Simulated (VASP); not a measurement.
# TmTaSe4 (F-43m) in VASP: a series of runs, part 2 of 2

VASP 6.6.1. The steps go on from the part before.

## (3) Single point, PBE, collinear spin

This run uses another cell than the first one, of 39.84 Å³/atom.

File INCAR:

```
SYSTEM = TmTaSe4
PREC = Accurate ; ENCUT = 500
EDIFF = 1E-6 ; ISMEAR = 0
SIGMA = 0.1 ; LREAL = .False.
LASPH = .True. ; NELM = 200
ALGO = Normal ; ISIF = 2
LWAVE = .False. ; LCHARG = .False.
ISPIN = 2 ; MAGMOM = 0 1 0 0 0 0
LORBIT = 11 ; LMAXMIX = 6
GGA = PE ; NBANDS = 35
GGA_COMPAT = .False.
```

File KPOINTS:

```
Automatic mesh
0
Gamma
  4 4 4
  0 0 0
```

File POSCAR:

```
TmTaSe4
1.0
    0.0000000000      4.9260226583      4.9260226583
    4.9260226583      0.0000000000      4.9260226583
    4.9260226583      4.9260226583      0.0000000000
Tm Ta Se
1 1 4
Direct
    0.5000000000      0.5000000000      0.5000000000
    0.7500000000      0.7500000000      0.7500000000
    0.8884912399      0.3345262804      0.8884912399
    0.8884912399      0.8884912399      0.8884912399
    0.3345262804      0.8884912399      0.8884912399
    0.8884912399      0.8884912399      0.3345262804
```

Potentials or basis: VASP PAW PBE potentials, release 64 (Tm_3, Ta_pv, Se), 4f in core.

The run is started by

```bash
cat potpaw_PBE.64/Tm_3/POTCAR potpaw_PBE.64/Ta_pv/POTCAR potpaw_PBE.64/Se/POTCAR > POTCAR
mpirun -np 1 vasp_std > vasp.out
```

OUTCAR:

```text
SYSTEM = TmTaSe4
   PREC = Accurate
   ENCUT = 500
   EDIFF = 1E-6
   ISMEAR = 0
   LREAL = .False.
   LASPH = .True.
   NELM = 200
   ISIF = 2
   ISPIN = 2
   LORBIT = 11
   GGA = PE

 ion  position               nearest neighbor table
   1  0.500  0.500  0.500-
   2  0.750  0.750  0.750-   3 2.36   5 2.36   6 2.36   4 2.36
   3  0.888  0.335  0.888-   2 2.36
   4  0.888  0.888  0.888-   2 2.36
   5  0.335  0.888  0.888-   2 2.36
   6  0.888  0.888  0.335-   2 2.36

  LATTYP: Found a face centered cubic cell.
 ALAT       =     9.8520453166

  Lattice vectors:

 A1 = (   0.0000000000,   4.9260226583,   4.9260226583)
 A2 = (   4.9260226583,   0.0000000000,   4.9260226583)
 A3 = (   4.9260226583,   4.9260226583,   0.0000000000)

Analysis of symmetry for initial positions (statically):
=====================================================================
 Subroutine PRICEL returns:
 Original cell was already a primitive cell.

 Routine SETGRP: Setting up the symmetry group for a
 face centered cubic supercell.

 Subroutine GETGRP returns: Found 24 space group operations
 (whereof 24 operations were pure point group operations)
 out of a pool of 48 trial point group operations.

The static configuration has the point symmetry T_d .

Analysis of symmetry for dynamics (positions and initial velocities):
=====================================================================
 Subroutine PRICEL returns:
 Original cell was already a primitive cell.

 Routine SETGRP: Setting up the symmetry group for a
 face centered cubic supercell.

 Subroutine GETGRP returns: Found 24 space group operations
 (whereof 24 operations were pure point group operations)
 out of a pool of 48 trial point group operations.

The dynamic configuration has the point symmetry T_d .

Analysis of structural, dynamic, and magnetic symmetry:
=====================================================================
 Subroutine PRICEL returns:
 Original cell was already a primitive cell.

 Routine SETGRP: Setting up the symmetry group for a
 face centered cubic supercell.

 Subroutine GETGRP returns: Found 24 space group operations
 (whereof 24 operations were pure point group operations)
 out of a pool of 48 trial point group operations.

The overall configuration has the point symmetry T_d .

 Subroutine INISYM returns: Found 24 space group operations
 (whereof 24 operations are pure point group operations),
 and found     1 'primitive' translations

----------------------------------------------------------------------------------------

                                     Primitive cell

  volume of cell :     239.0668

  direct lattice vectors                    reciprocal lattice vectors
     0.000000000  4.926022658  4.926022658    -0.101501766  0.101501766  0.101501766
     4.926022658  0.000000000  4.926022658     0.101501766 -0.101501766  0.101501766
     4.926022658  4.926022658  0.000000000     0.101501766  0.101501766 -0.101501766

  length of vectors
     6.966448052  6.966448052  6.966448052     0.175806216  0.175806216  0.175806216

  position of ions in fractional coordinates (direct lattice)
     0.500000000  0.500000000  0.500000000
     0.750000000  0.750000000  0.750000000
     0.888491240  0.334526280  0.888491240
[... 74 lines left out ...]
   ISYM   =      2    0-nonsym 1-usesym 2-fastsym
   POTIM  = 0.5000    time-step for ionic-motion
   TEBEG  =    0.0;   TEEND  =   0.0 temperature during run
   PSTRESS=    0.0 pullay stress
   NELECT =      44.0000    total number of electrons
   NUPDOWN=      -1.0000    fix difference up-down
   EMIN   =  10.00;   EMAX   =-10.00  energy-range for DOS
   EFERMI =   0.00;   METHOD = LEGACY
   ISMEAR =     0;   SIGMA  =   0.10  broadening in eV -4-tet -1-fermi 0-gaus
   EFERMI_NEDOS =   21; number of points for ismear=-14 and -15
   IALGO  =     38    algorithm
   IMIX   =      4    mixing-type and parameters
     AMIX     =   0.40;   BMIX     =  1.00
     AMIX_MAG =   1.60;   BMIX_MAG =  1.00
  volume/ion in A,a.u.               =      39.84       268.88
  Fermi-wavevector in a.u.,A,eV,Ry     =   0.931221  1.759752 11.798593  0.867172
  Thomas-Fermi vector in A             =   2.057691
   LORBIT       =     11    0 simple, 1 ext, 2 COOP (PROOUT), +10 PAW based schemes
   GGA     = PE    functional components
   LHFCALC =     F    Hartree Fock is set to
   AEXX    =    0.0000 exact exchange contribution
   IVDW    =     0    specifies the selected vdW correction
   LEPSILON=     F    determine dielectric tensor
   LRPA    =     F    only Hartree local field effects (RPA)
 spin polarized calculation
 Gauss-broadening in eV      SIGMA  =   0.10
  energy-cutoff  :      500.00
  volume of cell :      239.07
 maximum number of plane-waves:      6102
 NGX is ok and might be reduce to    54
   NGX = 25   NGY = 25   NGZ = 25

 number of electron      44.0000001 magnetization       0.0000216

 number of electron      44.0000001 magnetization      -0.0000080

 Free energy of the ion-electron system (eV)
  ---------------------------------------------------
  ext. energy  EPLUGINS =         0.00000000
  ---------------------------------------------------
  free energy    TOTEN  =       -29.87794228 eV

  energy without entropy =      -29.87640347  energy(sigma->0) =      -29.87717287

 E-fermi :   0.7745     XC(G=0):  -7.4452

 val. band max:        0.6265617227   @ k =   0.2500   0.2500   0.0000
 cond. band min:       0.9353117043   @ k =   0.0000   0.0000   0.0000
 fundamental gap:      0.3087499816
 Fermi energy:         0.7744741179

 spin component 1

 k-point     1 :       0.0000    0.0000    0.0000
  band No.  band energies     occupation
      1     -33.5043      1.00000
      2     -33.5043      1.00000
      3     -33.5043      1.00000
      4     -28.0404      1.00000
      5     -28.0404      1.00000
      6     -28.0404      1.00000
[... 285 lines left out ...]
     33       4.1978      0.00000
     34       4.5989      0.00000
 Fermi energy:         0.7744741179

 spin component 2

 k-point     1 :       0.0000    0.0000    0.0000
  band No.  band energies     occupation
      1     -33.5043      1.00000
      2     -33.5043      1.00000
      3     -33.5043      1.00000
      4     -28.0404      1.00000
      5     -28.0404      1.00000
      6     -28.0404      1.00000
[... 285 lines left out ...]
     33       4.1978      0.00000
     34       4.5989      0.00000
 [bands above 34 left out]

------------------------ aborting loop because EDIFF is reached ----------------------------------------

  FORCE on cell =-STRESS in cart. coord.  units (eV):
  Direction    XX          YY          ZZ          XY          YZ          ZX
  --------------------------------------------------------------------------------------
  -------------------------------------------------------------------------------------
  Total        0.2685376      0.2685376      0.2685376      0.0000000      0.0000000      0.0000000
  in kB        1.7996848      1.7996848      1.7996848      0.0000000      0.0000000      0.0000000
  external PRESSURE =       1.7996848 kB  Pullay stress =       0.0000000 kB

 VOLUME and BASIS-vectors are now :
 -----------------------------------------------------------------------------
  energy-cutoff  :      500.00
  volume of cell :      239.07
      direct lattice vectors                 reciprocal lattice vectors
     0.000000000  4.926022658  4.926022658    -0.101501766  0.101501766  0.101501766
     4.926022658  0.000000000  4.926022658     0.101501766 -0.101501766  0.101501766
     4.926022658  4.926022658  0.000000000     0.101501766  0.101501766 -0.101501766

 POSITION                                       TOTAL-FORCE (eV/Angst)
 -----------------------------------------------------------------------------------
      4.92602      4.92602      4.92602         0.000000      0.000000     -0.000000
      7.38903      7.38903      7.38903        -0.000000      0.000000     -0.000000
      6.02461      8.75346      6.02461        -0.021438      0.021438     -0.021438
      8.75346      8.75346      8.75346         0.021438      0.021438      0.021438
      8.75346      6.02461      6.02461         0.021438     -0.021438     -0.021438
      6.02461      6.02461      8.75346        -0.021438     -0.021438      0.021438
 -----------------------------------------------------------------------------------
    total drift:                               -0.000000     -0.000000     -0.000001

  FREE ENERGIE OF THE ION-ELECTRON SYSTEM (eV)
  ---------------------------------------------------
  free  energy   TOTEN  =       -29.8779422770 eV

  energy  without entropy=      -29.8764034684  energy(sigma->0) =      -29.87717287

 total charge

# of ion       s       p       d       tot
------------------------------------------
    1        0.403   6.097   0.448   6.948
    2        0.372   6.192   2.442   9.006
    3        1.494   2.304   0.036   3.833
    4        1.494   2.304   0.036   3.833
    5        1.494   2.304   0.036   3.833
    6        1.494   2.304   0.036   3.833
--------------------------------------------------
tot          6.751  21.504   3.033  31.288

 magnetization (x)

# of ion       s       p       d       tot
------------------------------------------
    1       -0.000   0.000  -0.000  -0.000
    2        0.000   0.000  -0.000   0.000
    3       -0.000  -0.000   0.000  -0.000
    4       -0.000  -0.000   0.000  -0.000
    5       -0.000  -0.000   0.000  -0.000
    6       -0.000  -0.000   0.000  -0.000
--------------------------------------------------
tot         -0.000  -0.000  -0.000  -0.000
```

It took 2.3 min on 1 thread of Intel Xeon 6975P-C (Granite Rapids), shared host; peak memory 0.57 GiB.

Results:

| Quantity | Value |
| --- | --- |
| Free energy | -29.8779 eV |
| Pressure | 0.2 GPa |
| Largest force | 0.037 eV/Å |
| Band gap on the k mesh | zero (filled and empty bands overlap) |
| Net moment | 0.00 μB per cell |
| Valence electrons inside the program's atomic spheres | Tm 6.95; Ta 9.01; Se 3.83 |

Forces in eV/Å, atoms in the order of the input:
```
Tm   0.000  0.000  0.000
Ta   0.000  0.000  0.000
Se  -0.021  0.021 -0.021
Se   0.021  0.021  0.021
Se   0.021 -0.021 -0.021
Se  -0.021 -0.021  0.021
```

Levels at points of the mesh, in eV from the Fermi level:
Spin up:
```tsv
k point	band 19	band 20	band 21	band 22	band 23	band 24	band 25	band 26
(0.00, 0.00, 0.00)	-1.67	-0.92	0.16	0.16	0.16	0.87	0.87	0.87
(0.50, 0.00, 0.00)	-1.71	-0.95	-0.95	0.18	0.26	0.71	0.89	0.89
(0.50, 0.50, 0.00)	-1.22	-1.22	-0.59	-0.59	0.45	0.73	0.80	0.87
```
Spin down:
```
           k point  band 19  band 20  band 21  band 22  band 23  band 24  band 25  band 26
(0.00, 0.00, 0.00)    -1.67    -0.92     0.16     0.16     0.16     0.87     0.87     0.87
(0.50, 0.00, 0.00)    -1.71    -0.95    -0.95     0.18     0.26     0.71     0.89     0.89
(0.50, 0.50, 0.00)    -1.22    -1.22    -0.59    -0.59     0.45     0.73     0.80     0.87
```

Caveat: the magnetic or orbital state may not be the lowest; spin-orbit coupling is left out, which moves the levels of the heavy elements; the 4f electrons are frozen in the core, so they carry no moment and show no levels.

## (4) Relaxation of cell and atoms, PBE

This run uses another cell than the first one, of 39.84 Å³/atom.

File INCAR:

```
ALGO = Normal
EDIFF = 1E-7
EDIFFG = -0.01
ENCUT = 500
GGA = PE
GGA_COMPAT = F
IBRION = 2
ISIF = 3
ISMEAR = 0
LASPH = T
LCHARG = F
LMAXMIX = 6
LREAL = F
LWAVE = F
NELM = 200
NELMIN = 4
NSW = 100
PREC = Accurate
SIGMA = 0.1
```

File KPOINTS:

```
k-points
0
Gamma
  8 8 8
```

POSCAR is that of step 3.

The run is started by

```bash
cat potpaw_PBE.64/Tm_3/POTCAR potpaw_PBE.64/Ta_pv/POTCAR potpaw_PBE.64/Se/POTCAR > POTCAR
mpirun -np 1 vasp_std > vasp.out
```

Wall time 9.5 min (1 thread of Intel Xeon 6975P-C (Granite Rapids), shared host); peak memory 0.54 GiB.

The run converged. Its results:

| Property | Result |
| --- | --- |
| Free energy | -29.8301 eV |
| Relaxed volume | 40.05 Å³/atom |
| Relaxed cell | a = 6.978 Å, b = 6.978 Å, c = 6.978 Å, α = 60.00°, β = 60.00°, γ = 60.00° |
| Space group after relaxing (to 0.1 Å) | F-43m (No. 216) |
| Energy gained by relaxing | 0.1 meV/atom |
| Ionic steps | 5 |
| Pressure after relaxing | 0.0 GPa |
| Band gap on the k mesh | zero (bands 22 and 23 overlap by 0.35 eV) |

The path:
| step | energy change (eV) | largest force (eV/Å) | pressure (GPa) | volume (Å³) |
| --- | --- | --- | --- | --- |
| 1 | 0.0000 | 0.0264 | 0.17 | 239.07 |
| 2 | 0.0000 | 0.0786 | -0.12 | 240.49 |
| 3 | -0.0004 | 0.0277 | 0.02 | 239.79 |
| 4 | -0.0005 | 0.0131 | 0.01 | 240.05 |
| 5 | -0.0006 | 0.0009 | 0.00 | 240.30 |

Final structure:
```xyz
6
Lattice="0.0000 4.9345 4.9345 4.9345 0.0000 4.9345 4.9345 4.9345 0.0000" Properties=species:S:1:pos:R:3 pbc="T T T"
Tm    4.9345    4.9345    4.9345
Ta    7.4017    7.4017    7.4017
Se    6.0358    8.7676    6.0358
Se    8.7676    8.7676    8.7676
Se    8.7676    6.0358    6.0358
Se    6.0358    6.0358    8.7676
```

Levels at points of the mesh, in eV from the Fermi level:
```
           k point  band 20  band 21  band 22  band 23  band 24  band 25
(0.00, 0.00, 0.00)    -0.95     0.16     0.16     0.16     0.83     0.83
(0.50, 0.00, 0.00)    -0.96    -0.96     0.17     0.23     0.66     0.84
(0.50, 0.50, 0.00)    -1.23    -0.60    -0.60     0.41     0.68     0.76
```

Caveat: spin-orbit coupling is left out, which moves the levels of the heavy elements; the 4f electrons are frozen in the core, so they carry no moment and show no levels; the run has no spin polarisation. With open d or f shells a metallic result of PBE can be an artefact of self-interaction; +U or a hybrid may open a gap.

## (5) The runs side by side

| task | spin | cell | k mesh | gap on the mesh (eV) | pressure (GPa) | largest force (eV/Å) |
| --- | --- | --- | --- | --- | --- | --- |
| single point | off | a = 6.975 Å, angles 60.0°, 6 atoms | 8 × 8 × 8 | none | 0.1 | 0.05 |
| single point | collinear | a = 6.966 Å, angles 60.0°, 6 atoms | 4 × 4 × 4 | none | 0.2 | 0.04 |
| relaxation of cell and atoms | off | relaxed from a = 6.966 Å, angles 60.0°, 6 atoms | 8 × 8 × 8 | none | 0.0 | - |

Alike in all rows: level PBE; potentials or basis VASP PAW PBE potentials, release 64 (Tm_3, Ta_pv, Se), 4f in core; cutoff (eV) 500; smearing gaussian 0.1 eV.

Caveats: spin-orbit coupling is left out, which moves the levels of the heavy elements; the 4f electrons are frozen in the core, so they carry no moment and show no levels; the magnetic or orbital state may not be the lowest (at least some runs).

Total energies depend on the potentials used, so only differences within one code and one set of settings carry meaning.
